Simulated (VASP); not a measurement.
# SnTe (F-43m) in VASP: notebook, part 2 of 3

VASP 6.6.1.

## Step 3: Elastic constants, PBEsol

Input file INCAR:

```
PREC     = Accurate       # precision mode
ENCUT    = 600            # plane-wave cutoff, eV
EDIFF    = 1E-8           # SCF threshold, eV
ISMEAR   = -1             # smearing method
SIGMA    = 0.05           # smearing width, eV
LREAL    = False          # projectors in reciprocal space
LASPH    = True           # aspherical terms in the spheres
NELM     = 80             # most SCF steps
ALGO     = Normal         # electronic algorithm
ISIF     = 3              # what is computed and relaxed
LWAVE    = False          # write WAVECAR
LCHARG   = False          # write CHGCAR
GGA      = PS             # functional
NBANDS   = 17             # bands
IBRION   = 6              # ionic algorithm
NFREE    = 2            
POTIM    = 0.015          # step
NSW      = 1              # ionic steps
```

Input file KPOINTS:

```
Automatic mesh
0
Gamma
  5 5 5
```

Input file POSCAR:

```
SnTe
1.0
    0.0000000000      3.6111460000      3.6111460000
    3.6111460000      0.0000000000      3.6111460000
    3.6111460000      3.6111460000      0.0000000000
Te Sn
1 1
Direct
    0.2500000000      0.2500000000      0.2500000000
    0.0000000000      0.0000000000      0.0000000000
```

Potentials or basis: VASP PAW PBE potentials, release 64 (Te, Sn_d).

Command:

```console
> cat potpaw_PBE.64/Te/POTCAR potpaw_PBE.64/Sn_d/POTCAR > POTCAR
> mpirun -np 1 vasp_std > vasp.out
```

OUTCAR:

```text
PREC = Accurate
   ENCUT = 600
   EDIFF = 1E-8
   ISMEAR = -1
   LREAL = False
   LASPH = True
   NELM = 80
   ISIF = 3
   GGA = PS
   IBRION = 6
   NFREE = 2
   POTIM = 0.015
   NSW = 1

 ion  position               nearest neighbor table
   1  0.250  0.250  0.250-   2 3.13   2 3.13   2 3.13   2 3.13
   2  0.000  0.000  0.000-   1 3.13   1 3.13   1 3.13   1 3.13

  LATTYP: Found a face centered cubic cell.
 ALAT       =     7.2222920000

  Lattice vectors:

 A1 = (   0.0000000000,   3.6111460000,   3.6111460000)
 A2 = (   3.6111460000,   0.0000000000,   3.6111460000)
 A3 = (   3.6111460000,   3.6111460000,   0.0000000000)

Analysis of symmetry for initial positions (statically):
=====================================================================
 Subroutine PRICEL returns:
 Original cell was already a primitive cell.

 Routine SETGRP: Setting up the symmetry group for a
 face centered cubic supercell.

 Subroutine GETGRP returns: Found 24 space group operations
 (whereof 24 operations were pure point group operations)
 out of a pool of 48 trial point group operations.

The static configuration has the point symmetry T_d .

Analysis of symmetry for dynamics (positions and initial velocities):
=====================================================================
 Subroutine PRICEL returns:
 Original cell was already a primitive cell.

 Routine SETGRP: Setting up the symmetry group for a
 face centered cubic supercell.

 Subroutine GETGRP returns: Found 24 space group operations
 (whereof 24 operations were pure point group operations)
 out of a pool of 48 trial point group operations.

The dynamic configuration has the point symmetry T_d .

 Subroutine INISYM returns: Found 24 space group operations
 (whereof 24 operations are pure point group operations),
 and found     1 'primitive' translations

----------------------------------------------------------------------------------------

                                     Primitive cell

  volume of cell :      94.1814

  direct lattice vectors                    reciprocal lattice vectors
     0.000000000  3.611146000  3.611146000    -0.138460201  0.138460201  0.138460201
     3.611146000  0.000000000  3.611146000     0.138460201 -0.138460201  0.138460201
     3.611146000  3.611146000  0.000000000     0.138460201  0.138460201 -0.138460201

  length of vectors
     5.106931649  5.106931649  5.106931649     0.239820102  0.239820102  0.239820102

  position of ions in fractional coordinates (direct lattice)
     0.250000000  0.250000000  0.250000000
     0.000000000  0.000000000  0.000000000

  ion indices of the primitive-cell ions
   primitive index   ion index
[... 217 lines left out ...]

 number of electron      20.0000000 magnetization

------------------------ aborting loop because EDIFF is reached ----------------------------------------
[... 67 lines left out ...]
--------------------------------------- Ionic step       17  -------------------------------------------

 number of electron      20.0000000 magnetization

 Free energy of the ion-electron system (eV)
  ---------------------------------------------------
  ext. energy  EPLUGINS =         0.00000000
  ---------------------------------------------------
  free energy    TOTEN  =        -7.60237476 eV

  energy without entropy =       -7.60009308  energy(sigma->0) =       -7.60123392

 E-fermi :   3.0059     XC(G=0):  -7.6280

 val. band max:        2.7918622457   @ k =   0.2000  -0.6000  -0.2000
 cond. band min:       3.1517714375   @ k =   0.4000   0.4000   0.0000
 fundamental gap:      0.3599091919
 Fermi energy:         3.0058509418

 k-point     1 :       0.0000    0.0000    0.0000
  band No.  band energies     occupation
      1     -18.6597      2.00000
      2     -18.6592      2.00000
      3     -18.6586      2.00000
      4     -18.6499      2.00000
      5     -18.6498      2.00000
      6      -8.5081      2.00000
[... 457 lines left out ...]
      4     -18.6504      2.00000
      5     -18.6493      2.00000
      6      -7.7578      2.00000
[... 9 lines left out ...]
     16       9.9547      0.00000
     17      12.2373      0.00000

 [... further k-points ...]

------------------------ aborting loop because EDIFF is reached ----------------------------------------

  FORCE on cell =-STRESS in cart. coord.  units (eV):
  Direction    XX          YY          ZZ          XY          YZ          ZX
  --------------------------------------------------------------------------------------
  -------------------------------------------------------------------------------------
  Total       -0.7998968     -0.7994627     -0.7994627      0.0000000     -0.0461486      0.0000000
  in kB      -13.6075325    -13.6001480    -13.6001480      0.0000000     -0.7850613      0.0000000
  external PRESSURE =     -13.6026095 kB  Pullay stress =       0.0000000 kB
[... 17 lines left out ...]
  FREE ENERGIE OF THE ION-ELECTRON SYSTEM (eV)
  ---------------------------------------------------
  free  energy   TOTEN  =        -7.6023747610 eV

  energy  without entropy=       -7.6000930775  energy(sigma->0) =       -7.60123392

 INTERNAL STRAIN TENSORS FROM STRAINED CELLS
 ============================================

 INTERNAL STRAIN TENSOR FOR ION    1 for displacements in x,y,z  (eV/Angst):
          X           Y           Z          XY          YZ          ZX
  --------------------------------------------------------------------------------
  x     0.00000    -0.00000    -0.00000     0.00000    -3.08624     0.00000
  y     0.00000     0.00000    -0.00000     0.00000     0.00000    -3.08641
  z     0.00000    -0.00000    -0.00000    -3.08644    -0.00000     0.00000

 INTERNAL STRAIN TENSORS FROM DISPLACED ATOMS
 ============================================

 INTERNAL STRAIN TENSOR FOR ION    1 for displacements in x,y,z  (eV/Angst):
          X           Y           Z          XY          YZ          ZX
  --------------------------------------------------------------------------------
  x     0.00000    -0.00000    -0.00000     0.00000    -3.08546     0.00000
  y    -0.00000    -0.00000    -0.00000     0.00000     0.00000    -3.08546
  z    -0.00000    -0.00000     0.00000    -3.08546     0.00000     0.00000

 INTERNAL STRAIN TENSOR FOR ION    2 for displacements in x,y,z  (eV/Angst):
          X           Y           Z          XY          YZ          ZX
  --------------------------------------------------------------------------------
  x     0.00000    -0.00000    -0.00000     0.00000     3.08017     0.00000
  y    -0.00000     0.00000    -0.00000     0.00000     0.00000     3.08017
  z    -0.00000    -0.00000     0.00000     3.08017     0.00000     0.00000

 Eigenvectors and eigenvalues of the dynamical matrix
 ----------------------------------------------------

   1 f  =    3.055520 THz    19.198400 2PiTHz  101.921184 cm-1    12.636611 meV
             X         Y         Z           dx          dy          dz
      1.805573  1.805573  1.805573     0.000000    0.694675    0.000000
      0.000000  0.000000  0.000000     0.000000   -0.719324    0.000000
[... 21 lines left out ...]
   6 f/i=    0.001895 THz     0.011909 2PiTHz    0.063222 cm-1     0.007839 meV
             X         Y         Z           dx          dy          dz
      1.805573  1.805573  1.805573     0.000000    0.000000    0.719324
      0.000000  0.000000  0.000000     0.000000    0.000000    0.694675

--------------------------------------------------------------------------------------------------------

 ELASTIC MODULI CONTR FROM IONIC RELAXATION (kBar)
 Direction    XX          YY          ZZ          XY          YZ          ZX
 --------------------------------------------------------------------------------
 XX          -0.0000      0.0000      0.0000      0.0000     -0.0000      0.0000
 YY           0.0000     -0.0000     -0.0000      0.0000      0.0000     -0.0000
 ZZ           0.0000     -0.0000     -0.0000     -0.0000      0.0000      0.0000
 XY           0.0000      0.0000     -0.0000    -68.8170     -0.0000      0.0000
 YZ          -0.0000      0.0000      0.0000     -0.0000    -68.8170      0.0000
 ZX           0.0000     -0.0000      0.0000      0.0000      0.0000    -68.8170
 --------------------------------------------------------------------------------

 TOTAL ELASTIC MODULI (kBar)
 Direction    XX          YY          ZZ          XY          YZ          ZX
 --------------------------------------------------------------------------------
 XX         243.5530    220.7275    220.7275      0.0000     -0.0000      0.0000
 YY         220.7275    243.5530    220.7275      0.0000      0.0000     -0.0000
 ZZ         220.7275    220.7275    243.5530     -0.0000      0.0000      0.0000
 XY           0.0000      0.0000     -0.0000    -75.3976     -0.0000      0.0000
 YZ          -0.0000      0.0000      0.0000     -0.0000    -75.3976      0.0000
 ZX           0.0000     -0.0000      0.0000      0.0000      0.0000    -75.3976
 --------------------------------------------------------------------------------
```

Wall time 20 min (1 thread of Intel Xeon 8259CL, shared host); peak memory 0.39 GiB.

What came out:

```yaml
Elastic_constants_C11_C12_C44: 23, 21, -8 GPa
Voigt_bulk_modulus: 21 GPa
Highest_phonon_frequency_at_Γ_LO-TO_splitting_left_out: 102 cm⁻¹
```

Phonon frequencies in cm⁻¹ (negative: imaginary):
```
              q point        frequencies
(0.000, 0.000, 0.000)  0 0 0 102 102 102
```

Elastic tensor in Voigt notation (GPa, in the Cartesian axes of the cell as first typed):
```
23 21 21  0  0  0
21 23 21  0  0  0
21 21 23  0  0  0
 0  0  0 -8  0  0
 0  0  0  0 -8  0
 0  0  0  0  0 -8
```

Clamped-ion elastic tensor (GPa):
```
23 21 21  0  0  0
21 23 21  0  0  0
21 21 23  0  0  0
 0  0  0 -1  0  0
 0  0  0  0 -1  0
 0  0  0  0  0 -1
```

Note on the elastic constants: the cell is under a tension of 1.4 GPa (a pressure of −1.4 GPa), the mean of the first three numbers on OUTCAR's first "in kB" line. That line isn't among those quoted here. By the convention of its IBRION = 6 tables, VASP leaves the pressure out of the nine constants of the upper-left block (C11, C12, …, C33). The slopes of stress against strain, which give the moduli and decide stability, include it. So 1.4 GPa was taken from those nine, and the others, such as C44, are unchanged. That makes C11 23 GPa in place of 24, and the Voigt bulk modulus 21 GPa in place of 23. The table in the OUTCAR excerpt is as VASP printed it.

Caveat: the cell is under stress, which shifts elastic constants; the elastic tensor has a negative eigenvalue, so either the cell is unstable as it stands or the mesh is too thin; the PAW data sets were made with another functional, which shifts forces and pressure a little; spin-orbit coupling is left out, which moves the levels of the heavy elements.

## Step 4: Band structure, SCAN

Input file INCAR:

```
ALGO     = Normal         # electronic algorithm
EDIFF    = 1E-6           # SCF threshold, eV
EFERMI   = MIDGAP       
ENCUT    = 280            # plane-wave cutoff, eV
GGA_COMPAT= False        
ISMEAR   = 0              # smearing method
LASPH    = True           # aspherical terms in the spheres
LCHARG   = False          # write CHGCAR
LMIXTAU  = True         
LREAL    = False          # projectors in reciprocal space
LWAVE    = False          # write WAVECAR
METAGGA  = SCAN           # meta-GGA
NBANDS   = 22             # bands
NELM     = 120            # most SCF steps
PREC     = Accurate       # precision mode
SIGMA    = 0.03           # smearing width, eV
```

Input file KPOINTS:

```
Automatic mesh
0
Gamma
  4 4 4
  0 0 0
```

Input file KPOINTS_OPT:

```
path GXWKGLUWLK,UX
12
line-mode
reciprocal
 0.0000000000  0.0000000000  0.0000000000  G
 0.5000000000  0.0000000000  0.5000000000  X

 0.5000000000  0.0000000000  0.5000000000  X
 0.5000000000  0.2500000000  0.7500000000  W

 0.5000000000  0.2500000000  0.7500000000  W
 0.3750000000  0.3750000000  0.7500000000  K

 0.3750000000  0.3750000000  0.7500000000  K
 0.0000000000  0.0000000000  0.0000000000  G

 0.0000000000  0.0000000000  0.0000000000  G
 0.5000000000  0.5000000000  0.5000000000  L

 0.5000000000  0.5000000000  0.5000000000  L
 0.6250000000  0.2500000000  0.6250000000  U

 0.6250000000  0.2500000000  0.6250000000  U
 0.5000000000  0.2500000000  0.7500000000  W

 0.5000000000  0.2500000000  0.7500000000  W
 0.5000000000  0.5000000000  0.5000000000  L

 0.5000000000  0.5000000000  0.5000000000  L
 0.3750000000  0.3750000000  0.7500000000  K

 0.6250000000  0.2500000000  0.6250000000  U
 0.5000000000  0.0000000000  0.5000000000  X
```

POSCAR is that of step 3.

Potentials or basis: VASP PAW PBE potentials, release 64 (Te, Sn_d).

Command:

```console
> cat potpaw_PBE.64/Te/POTCAR potpaw_PBE.64/Sn_d/POTCAR > POTCAR
> mpirun -np 1 vasp_std > vasp.out
```

OUTCAR:

```text
EDIFF = 1E-6
   EFERMI = MIDGAP
   ENCUT = 280
   ISMEAR = 0
   LASPH = True
   LREAL = False
   METAGGA = SCAN
   NELM = 120
   PREC = Accurate

 Found      8 irreducible k-points:

 Following reciprocal coordinates:
            Coordinates               Weight
  0.000000  0.000000  0.000000      1.000000
  0.250000  0.000000  0.000000      8.000000
  0.500000  0.000000  0.000000      4.000000
  0.250000  0.250000  0.000000      6.000000
  0.500000  0.250000  0.000000     24.000000
 -0.250000  0.250000  0.000000     12.000000
   k-points           NKPTS =      8   k-points in BZ     NKDIM =      8   number of bands    NBANDS=     22
   number of dos      NEDOS =    301   number of ions     NIONS =      2
   total plane-waves  NPLWV =  21952
   dimension x,y,z NGX =    28 NGY =   28 NGZ =   28
   dimension x,y,z NGXF=    56 NGYF=   56 NGZF=   56
   ions per type =               1   1
   NGX,Y,Z   is equivalent  to a cutoff of   9.11,  9.11,  9.11 a.u.
   NGXF,Y,Z  is equivalent  to a cutoff of  18.23, 18.23, 18.23 a.u.
 SYSTEM =  unknown system
   PREC   = accura    normal or accurate (medium, high low for compatibility)
   ISTART =      0    job   : 0-new  1-cont  2-samecut
   ICHARG =      2    charge: 1-file 2-atom 10-const
   ISPIN  =      1    spin polarized calculation?
[... 58 lines left out ...]

 E-fermi :   3.0484     XC(G=0):  -8.0204

 val. band max:        3.0037628151   @ k =  -0.2500   0.5000   0.2500
 cond. band min:       3.0868387476   @ k =   0.5000   0.5000   0.0000
 fundamental gap:      0.0830759325
 Fermi energy:         3.0484474799

 k-point     1 :       0.0000    0.0000    0.0000
  band No.  band energies     occupation
      1     -19.2811      2.00000
      2     -19.2811      2.00000
      3     -19.2811      2.00000
      4     -19.2647      2.00000
      5     -19.2647      2.00000
      6      -9.0935      2.00000
[... 139 lines left out ...]
     21      14.7187      0.00000
     22      15.7166      0.00000

 [... further k-points ...]

------------------------ aborting loop because EDIFF is reached ----------------------------------------

  FORCE on cell =-STRESS in cart. coord.  units (eV):
  Direction    XX          YY          ZZ          XY          YZ          ZX
  --------------------------------------------------------------------------------------
  -------------------------------------------------------------------------------------
  Total       -0.6396048     -0.6396048     -0.6396048      0.0000000     -0.0000000     -0.0000000
  in kB      -10.8807078    -10.8807078    -10.8807078      0.0000000     -0.0000000     -0.0000000
  external PRESSURE =     -10.8807078 kB  Pullay stress =       0.0000000 kB

 VOLUME and BASIS-vectors are now :
 -----------------------------------------------------------------------------
  energy-cutoff  :      280.00
  volume of cell :       94.18
      direct lattice vectors                 reciprocal lattice vectors
     0.000000000  3.611146000  3.611146000    -0.138460201  0.138460201  0.138460201
     3.611146000  0.000000000  3.611146000     0.138460201 -0.138460201  0.138460201
     3.611146000  3.611146000  0.000000000     0.138460201  0.138460201 -0.138460201

 POSITION                                       TOTAL-FORCE (eV/Angst)
 -----------------------------------------------------------------------------------
      1.80557      1.80557      1.80557        -0.000000      0.000000      0.000000
      0.00000      0.00000      0.00000         0.000000     -0.000000     -0.000000
 -----------------------------------------------------------------------------------
    total drift:                               -0.000000     -0.000000      0.000001

  FREE ENERGIE OF THE ION-ELECTRON SYSTEM (eV)
  ---------------------------------------------------
  free  energy   TOTEN  =       -72.9395851278 eV

  energy  without entropy=      -72.9392582798  energy(sigma->0) =      -72.93942170
```

OSZICAR:

```text
N       E                     dE             d eps       ncg     rms          rms(c)
DAV:   1     0.523778943630E+02    0.52378E+02   -0.68611E+03   358   0.639E+02
DAV:   2    -0.638018025805E+02   -0.11618E+03   -0.11238E+03   378   0.212E+02
DAV:   3    -0.756481411176E+02   -0.11846E+02   -0.11803E+02   424   0.678E+01
DAV:   4    -0.759876872840E+02   -0.33955E+00   -0.33944E+00   424   0.129E+01
DAV:   5    -0.759983278768E+02   -0.10641E-01   -0.10640E-01   446   0.215E+00    0.446E+00
DAV:   6    -0.731636294812E+02    0.28347E+01   -0.75207E-01   388   0.906E+00    0.372E+00
DAV:   7    -0.726258467566E+02    0.53778E+00   -0.59316E-01   364   0.437E+00    0.780E-01
DAV:   8    -0.729087094648E+02   -0.28286E+00   -0.53347E-01   352   0.343E+00    0.584E-01
DAV:   9    -0.729928197205E+02   -0.84110E-01   -0.25790E-01   352   0.299E+00    0.604E-01
DAV:  10    -0.729390857765E+02    0.53734E-01   -0.27456E-01   352   0.308E+00    0.795E-01
[... 138 further cycles ...]
DAV:   8    -0.172577193681E+04   -0.13020E-05      348
DAV:   9    -0.172577193692E+04   -0.11414E-06      316
       N       E                     dE             ncg
DAV:   1    -0.725903480687E+03   -0.42571E+04      352
DAV:   2    -0.162736954965E+04   -0.90147E+03      378
DAV:   3    -0.172303903940E+04   -0.95669E+02      412
DAV:   4    -0.172581750653E+04   -0.27785E+01      436
DAV:   5    -0.172591512278E+04   -0.97616E-01      470
DAV:   6    -0.172591853968E+04   -0.34169E-02      476
DAV:   7    -0.172591857669E+04   -0.37013E-04      474
DAV:   8    -0.172591857729E+04   -0.59839E-06      352
```

It took 1.8 min on 1 thread of Intel Xeon 6975P-C (Granite Rapids), shared host; peak memory 0.16 GiB.

Results:

* Free energy: -72.9396 eV
* Pressure: -1.1 GPa
* Band gap on the k mesh: 0.08 eV (least direct gap 0.82 eV)
* Band gap along the path: 0.08 eV (least direct gap 0.82 eV)

Levels at the corners of the path, in eV from the valence-band top:
```csv
point,band 8,band 9,band 10,band 11,band 12,band 13
Γ,-2.07,-2.07,-2.07,0.97,0.97,0.97
X,-3.33,-3.33,-0.73,0.08,3.97,3.97
X,-3.33,-3.33,-0.73,0.08,3.97,3.97
W,-3.60,-3.51,0.00,1.33,2.32,3.18
W,-3.60,-3.51,0.00,1.33,2.32,3.18
K,-3.73,-3.14,-0.56,1.16,3.14,3.25
K,-3.73,-3.14,-0.56,1.16,3.14,3.25
Γ,-2.07,-2.07,-2.07,0.97,0.97,0.97
Γ,-2.07,-2.07,-2.07,0.97,0.97,0.97
L,-2.64,-2.64,-2.18,1.83,1.83,3.50
L,-2.64,-2.64,-2.18,1.83,1.83,3.50
U,-3.73,-3.14,-0.56,1.16,3.14,3.25
U,-3.73,-3.14,-0.56,1.16,3.14,3.25
W,-3.60,-3.51,0.00,1.33,2.32,3.18
W,-3.60,-3.51,0.00,1.33,2.32,3.18
L,-2.64,-2.64,-2.18,1.83,1.83,3.50
L,-2.64,-2.64,-2.18,1.83,1.83,3.50
K,-3.73,-3.14,-0.56,1.16,3.14,3.25
U,-3.73,-3.14,-0.56,1.16,3.14,3.25
X,-3.33,-3.33,-0.73,0.08,3.97,3.97
```

Caveat: the cutoff is under 1.25 times the usual one of these potentials, so pressure, stress and relaxed cells hold a basis-set (Pulay) error; semilocal functionals underestimate gaps, and a narrow one can read as zero; the PAW data sets were made with another functional, which shifts forces and pressure a little; spin-orbit coupling is left out, which moves the levels of the heavy elements.

(Part 2 of 3 ends here.)
